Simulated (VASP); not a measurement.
# Cr (Im-3m) in VASP: single point with PBE

Aim: the single point of Cr with PBE.

All numbers are computed with VASP 6.6.1; they aren't measurements. Logs are shortened: lines on timing, memory, paths and dates and some standing lists are left out, and cuts for length are marked.

## 1. The cell of the first run

The structure is cubic, space group Im-3m (No. 229). Conventional cell: a = 2.800 Å, b = 2.800 Å, c = 2.800 Å, α = 90.00°, β = 90.00°, γ = 90.00°. Cr (site symmetry m-3m) has 14 Cr at 2.43 to 2.80 Å within 3.2 Å.

## 2. Single point, PBE (volume scaled by 0.95)

Contents of INCAR:

```
  PREC = Accurate
  ENCUT = 520
  EDIFF = 1E-6
  ISMEAR = -1
  SIGMA = 0.08
  LREAL = F
  LASPH = T
  NELM = 100
  ALGO = Normal
  ISIF = 2
  LWAVE = F
  LCHARG = F
  GGA = PE
  NBANDS = 12
```

Contents of KPOINTS:

```
regular mesh
0
Gamma
  21 21 21
```

Contents of POSCAR:

```
Cr
1.0
   -1.4000999873      1.4000999873      1.4000999873
    1.4000999873     -1.4000999873      1.4000999873
    1.4000999873      1.4000999873     -1.4000999873
Cr
1
Direct
    0.0000000000      0.0000000000      0.0000000000
```

Potentials or basis: VASP PAW PBE potentials, release 64 (Cr_pv).

Launch:

```sh
> cat potpaw_PBE.64/Cr_pv/POTCAR > POTCAR
> mpirun -np 1 vasp_std > vasp.out
```

OUTCAR:

```text
PREC = Accurate
   ENCUT = 520
   EDIFF = 1E-6
   ISMEAR = -1
   LREAL = F
   LASPH = T
   NELM = 100
   ISIF = 2
   GGA = PE

 ion  position               nearest neighbor table
   1  0.000  0.000  0.000-

  LATTYP: Found a body centered cubic cell.
 ALAT       =     2.8001999746

  Lattice vectors:

 A1 = (  -1.4000999873,   1.4000999873,   1.4000999873)
 A2 = (   1.4000999873,  -1.4000999873,   1.4000999873)
 A3 = (   1.4000999873,   1.4000999873,  -1.4000999873)

Analysis of symmetry for initial positions (statically):
=====================================================================
 Subroutine PRICEL returns:
 Original cell was already a primitive cell.

 Routine SETGRP: Setting up the symmetry group for a
 body centered cubic supercell.

 Subroutine GETGRP returns: Found 48 space group operations
 (whereof 48 operations were pure point group operations)
 out of a pool of 48 trial point group operations.

The static configuration has the point symmetry O_h .

Analysis of symmetry for dynamics (positions and initial velocities):
=====================================================================
 Subroutine PRICEL returns:
 Original cell was already a primitive cell.

 Routine SETGRP: Setting up the symmetry group for a
 body centered cubic supercell.

 Subroutine GETGRP returns: Found 48 space group operations
 (whereof 48 operations were pure point group operations)
 out of a pool of 48 trial point group operations.

The dynamic configuration has the point symmetry O_h .

 Subroutine INISYM returns: Found 48 space group operations
 (whereof 48 operations are pure point group operations),
 and found     1 'primitive' translations

----------------------------------------------------------------------------------------

                                     Primitive cell

  volume of cell :      10.9784

  direct lattice vectors                    reciprocal lattice vectors
    -1.400099987  1.400099987  1.400099987     0.000000000  0.357117352  0.357117352
     1.400099987 -1.400099987  1.400099987     0.357117352  0.000000000  0.357117352
     1.400099987  1.400099987 -1.400099987     0.357117352  0.357117352  0.000000000

  length of vectors
     2.425044314  2.425044314  2.425044314     0.505040203  0.505040203  0.505040203

  position of ions in fractional coordinates (direct lattice)
     0.000000000  0.000000000  0.000000000

  ion indices of the primitive-cell ions
   primitive index   ion index
                 1           1

[... 72 lines left out ...]
   LREAL  =      F    real-space projection
   EDIFFG = 0.1E-04   stopping-criterion for IOM
   NSW    =      0    number of steps for IOM
   IBRION =     -1    ionic relax: 0-MD 1-quasi-New 2-CG
   NFREE  =      0    steps in history (QN), initial steepest desc. (CG)
   ISIF   =      2    stress and relaxation
   ISYM   =      2    0-nonsym 1-usesym 2-fastsym
   POTIM  = 0.5000    time-step for ionic-motion
   TEBEG  =    0.0;   TEEND  =   0.0 temperature during run
   PSTRESS=    0.0 pullay stress
   NELECT =      12.0000    total number of electrons
   NUPDOWN=      -1.0000    fix difference up-down
   EMIN   =  10.00;   EMAX   =-10.00  energy-range for DOS
   EFERMI =   0.00;   METHOD = LEGACY
   ISMEAR =    -1;   SIGMA  =   0.08  broadening in eV -4-tet -1-fermi 0-gaus
   EFERMI_NEDOS =   21; number of points for ismear=-14 and -15
   IALGO  =     38    algorithm
   IMIX   =      4    mixing-type and parameters
     AMIX     =   0.40;   BMIX     =  1.00
     AMIX_MAG =   1.60;   BMIX_MAG =  1.00
  volume/ion in A,a.u.               =      10.98        74.09
  Fermi-wavevector in a.u.,A,eV,Ry     =   1.686383  3.186802 38.693437  2.843887
  Thomas-Fermi vector in A             =   2.769058
   LORBIT       =      0    0 simple, 1 ext, 2 COOP (PROOUT), +10 PAW based schemes
   GGA     = PE    functional components
   LHFCALC =     F    Hartree Fock is set to
   AEXX    =    0.0000 exact exchange contribution
   IVDW    =     0    specifies the selected vdW correction
   LEPSILON=     F    determine dielectric tensor
   LRPA    =     F    only Hartree local field effects (RPA)
 non-spin polarized calculation
  energy-cutoff  :      520.00
  volume of cell :       10.98
 maximum number of plane-waves:       321
 NGX is ok and might be reduce to    18
   NGX =  9   NGY =  9   NGZ =  9

 number of electron      12.0000013 magnetization

 Free energy of the ion-electron system (eV)
  ---------------------------------------------------
  ext. energy  EPLUGINS =         0.00000000
  ---------------------------------------------------
  free energy    TOTEN  =        -9.49920712 eV

  energy without entropy =       -9.48376286  energy(sigma->0) =       -9.49148499

 E-fermi :  11.7348     XC(G=0): -13.9716

 val. band max:       11.7158889173   @ k =  -0.1905   0.2381   0.0952
 cond. band min:      11.7415208439   @ k =  -0.3333   0.3333   0.2381
 fundamental gap:      0.0256319266
 Fermi energy:        11.7347554472

 k-point     1 :       0.0000    0.0000    0.0000
  band No.  band energies     occupation
      1     -30.9379      2.00000
      2     -30.9379      2.00000
      3     -30.9379      2.00000
      4       3.6798      2.00000
      5      10.7372      1.99999
      6      10.7372      1.99999
      7      10.7372      1.99999
      8      12.9300      0.00000
      9      12.9300      0.00000
     10      18.8561      0.00000
     11      34.4139      0.00000
     12      34.4139      0.00000
[... 331 lines left out ...]
 k-point    24 :       0.1905    0.0952    0.0000
  band No.  band energies     occupation
      1     -31.4809      2.00000
      2     -31.0958      2.00000
      3     -30.9731      2.00000
      4       6.1434      2.00000
      5       9.9177      2.00000
      6      10.1771      2.00000
      7      12.4193      0.00038
      8      12.6914      0.00001
      9      13.1692      0.00000
     10      18.8554      0.00000
     11      29.6663      0.00000
     12      31.6115      0.00000

 [... further k-points ...]
[... 5 lines left out ...]
  --------------------------------------------------------------------------------------
  -------------------------------------------------------------------------------------
  Total        0.9710913      0.9710913      0.9710913      0.0000000      0.0000000      0.0000000
  in kB      141.7207675    141.7207675    141.7207675      0.0000000      0.0000000      0.0000000
  external PRESSURE =     141.7207675 kB  Pullay stress =       0.0000000 kB

 VOLUME and BASIS-vectors are now :
 -----------------------------------------------------------------------------
  energy-cutoff  :      520.00
  volume of cell :       10.98
      direct lattice vectors                 reciprocal lattice vectors
    -1.400099987  1.400099987  1.400099987     0.000000000  0.357117352  0.357117352
     1.400099987 -1.400099987  1.400099987     0.357117352  0.000000000  0.357117352
     1.400099987  1.400099987 -1.400099987     0.357117352  0.357117352  0.000000000

 POSITION                                       TOTAL-FORCE (eV/Angst)
 -----------------------------------------------------------------------------------
      0.00000      0.00000      0.00000        -0.000000     -0.000000      0.000000
 -----------------------------------------------------------------------------------
    total drift:                                0.000000      0.000000      0.000000

  FREE ENERGIE OF THE ION-ELECTRON SYSTEM (eV)
  ---------------------------------------------------
  free  energy   TOTEN  =        -9.4992071242 eV

  energy  without entropy=       -9.4837628618  energy(sigma->0) =       -9.49148499
```

OSZICAR:

```text
N       E                     dE             d eps       ncg     rms          rms(c)
DAV:   1     0.793444771893E+02    0.79344E+02   -0.70915E+03  6924   0.121E+03
DAV:   2    -0.992385513035E+01   -0.89268E+02   -0.85930E+02  7032   0.296E+02
DAV:   3    -0.110811044662E+02   -0.11572E+01   -0.11519E+01  7576   0.405E+01
DAV:   4    -0.110868636591E+02   -0.57592E-02   -0.57591E-02  7308   0.286E+00
DAV:   5    -0.110869291679E+02   -0.65509E-04   -0.65509E-04  7472   0.280E-01    0.137E+01
DAV:   6    -0.952746928929E+01    0.15595E+01   -0.38964E+00  7208   0.340E+01    0.179E+00
DAV:   7    -0.950947322552E+01    0.17996E-01   -0.38690E-02  7044   0.241E+00    0.990E-01
DAV:   8    -0.949917313097E+01    0.10300E-01   -0.26069E-03  7344   0.809E-01    0.119E-01
DAV:   9    -0.949922950978E+01   -0.56379E-04   -0.32792E-04  6932   0.277E-01    0.367E-02
DAV:  10    -0.949921078168E+01    0.18728E-04   -0.21006E-05  7604   0.833E-02    0.765E-03
DAV:  11    -0.949920701737E+01    0.37643E-05   -0.77178E-07  4308   0.144E-02    0.168E-03
DAV:  12    -0.949920712423E+01   -0.10686E-06   -0.58667E-08  3492   0.346E-03
   1 F= -.94992071E+01 E0= -.94914850E+01  d E =-.154443E-01
```

stdout:

```text
POSCAR found type information on POSCAR Cr
 POSCAR found :  1 types and       1 ions
 scaLAPACK will be used
 LDA part: xc-table for (Slater+PW92), standard interpolation
 POSCAR, INCAR and KPOINTS ok, starting setup
 FFT: planning ... GRIDC
 FFT: planning ... GRID_SOFT
 FFT: planning ... GRID
 WAVECAR not read
 entering main loop
```

Wall time 24 s (1 thread of Intel Xeon Platinum 8259CL at 2.50GHz (Skylake/Cascade Lake), shared host); peak memory 0.15 GiB.

Results:

- Free energy: -9.4992 eV
- Pressure: 14.2 GPa
- Band gap on the k mesh: zero (band 6 reaches 14.27 eV, above the bottom of band 7 at 10.74 eV)

Levels at points of the mesh, in eV from the Fermi level:
| k point | band 4 | band 5 | band 6 | band 7 | band 8 | band 9 |
| --- | --- | --- | --- | --- | --- | --- |
| (0.00, 0.00, 0.00) | -8.05 | -1.00 | -1.00 | -1.00 | 1.20 | 1.20 |

Caveat: the run has no spin polarisation. Spin polarisation is off, so any magnetic state and its effect on volume and gap are missing.
